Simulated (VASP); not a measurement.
ZnSe, 2 atoms in the cell. It takes space group F-43m (No. 216, cubic). Conventional cell: a = 5.665 Å, b = 5.665 Å, c = 5.665 Å, α = 90.00°, β = 90.00°, γ = 90.00°. Within 3.2 Å of Zn (site symmetry -43m) lie 4 Se at 2.45 Å. Within 3.2 Å of Se (site symmetry -43m) lie 4 Zn at 2.45 Å. 

```yaml
Program: VASP 6.6.1
Task: single point
Functional: LDA
Potentials_or_basis: VASP PAW LDA potentials, release 64 (Zn, Se)
Cutoff: 500 eV
k_mesh: 2 × 2 × 2
Occupations: gaussian, width 0.01 eV
Spin: no spin polarisation
Dipole_correction: no
Further_INCAR_settings: ALGO = Normal; EDIFF = 1e-06; NBANDS = 16
```

Potentials or basis: VASP PAW LDA potentials, release 64 (Zn, Se).

Launch:

```sh
$ cat potpaw_LDA.64/Zn/POTCAR potpaw_LDA.64/Se/POTCAR > POTCAR
$ mpirun -np 1 vasp_std > vasp.out
```

Hardware: 1 thread of Intel(R) Xeon(R) Platinum 8259CL CPU @ 2.50GHz (Skylake/Cascade Lake) (shared host).

Problem. Estimate the wall time of this run.

Solution. Wall time 3.6 s on 1 thread of Intel(R) Xeon(R) Platinum 8259CL CPU @ 2.50GHz (Skylake/Cascade Lake), on a shared host, peak memory 0.14 GiB. Counts: scf iterations 12, k points 3.
